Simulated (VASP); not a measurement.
A run of VASP 6.6.1:

The input INCAR:

```
SYSTEM = TaC
  PREC = Accurate
  ENCUT = 600
  EDIFF = 1E-6
  ISMEAR = 1
  SIGMA = 0.05
  LREAL = .FALSE.
  LASPH = .TRUE.
  NELM = 200
  ALGO = Normal
  ISIF = 2
  LWAVE = .FALSE.
  LCHARG = .FALSE.
  LMAXMIX = 4
  LDAU = .TRUE.
  LDAUTYPE = 2
  LDAUL = 2 -1
  LDAUU = 4 0
  LDAUJ = 0 0
  LDAUPRINT = 1
  GGA = PE
  NBANDS = 14
  GGA_COMPAT = .FALSE.
```

File KPOINTS:

```
Automatic mesh
0
G
  10 10 10
  0 0 0
```

Contents of POSCAR:

```
TaC
1.0
    0.0000000000      2.2230000000      2.2230000000
    2.2230000000      0.0000000000      2.2230000000
    2.2230000000      2.2230000000      0.0000000000
Ta C
1 1
Direct
    0.0000000000      0.0000000000      0.0000000000
    0.5000000000      0.5000000000      0.5000000000
```

Potentials or basis: VASP PAW PBE potentials, release 64 (Ta_pv, C).

Run with:

```bash
$ cat potpaw_PBE.64/Ta_pv/POTCAR potpaw_PBE.64/C/POTCAR > POTCAR
$ mpirun -np 1 vasp_std > vasp.out
```

Hardware: 1 thread of Intel Xeon 8259CL (shared host).

Q: How long does it take, and how much memory?

A: It took 44 s on 1 thread of Intel Xeon 8259CL, with other jobs on the host, peak memory 0.17 GiB. Counts: scf iterations 14, k points 47.
